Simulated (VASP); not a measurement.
The system is V.

```
CELL_PARAMETERS angstrom
4.44038 0.00000 0.00000
-2.22019 3.84548 0.00000
0.00000 0.00000 2.74611
ATOMIC_POSITIONS crystal
V 0.00000 0.00000 0.00000
V 0.33333 0.66667 0.50000
V 0.66667 0.33333 0.50000
```

This isn't the form of V at room conditions, which is bcc.

* Program: VASP 6.6.1
* Task: relaxation of cell and atoms
* Functional: PBE
* Potentials or basis: VASP PAW PBE potentials, release 64 (V_sv)
* Cutoff: 500 eV
* k mesh: 6 × 6 × 8
* Occupations: gaussian, width 0.1 eV
* Spin: collinear spin
* Starting moments: [1.18, -0.14, -0.14] μB

At the start: pressure -15.9 GPa; volume 15.63 Å³/atom.

How do energy, volume and symmetry change on relaxing?

Over 7 steps the energy falls by 241.2 meV/atom and the volume is 13.65 Å³/atom (-12.6 %); space group P6/mmm (No. 191, to 0.1 Å) before and after; moment 0.00 μB per cell.

The path:
```csv
step,energy change (eV),largest force (eV/Å),pressure (GPa),volume (Å³)
1,0.0000,0.0000,-15.91,46.89
2,-0.4244,0.0000,22.47,37.00
3,-0.5775,0.0000,6.01,39.81
4,-0.6951,0.0000,4.89,39.95
5,-0.7089,0.0000,4.71,39.94
6,-0.7094,0.0000,-4.22,42.00
7,-0.7236,0.0000,-0.01,40.96
```

Final structure:
```cif
data_structure
_symmetry_space_group_name_H-M 'P 1'
_symmetry_Int_Tables_number 1
_cell_length_a 4.4524
_cell_length_b 4.4524
_cell_length_c 2.3862
_cell_angle_alpha 90.000
_cell_angle_beta 90.000
_cell_angle_gamma 120.000
_cell_volume 40.96
loop_
_atom_site_label
_atom_site_type_symbol
_atom_site_fract_x
_atom_site_fract_y
_atom_site_fract_z
_atom_site_occupancy
V1 V 0.00000 0.00000 0.00000 1
V2 V 0.33333 0.66667 0.50000 1
V3 V 0.66667 0.33333 0.50000 1
```

Caveat: the moments typed at the start vanished in this run.

The PBE cell relaxation behind this (3 atoms in its input) took 11 min on one MPI rank of virtual AMD Turin. Command: `mpirun -np 1 vasp_std > vasp.out`. The host was shared with other jobs, which can slow a run.
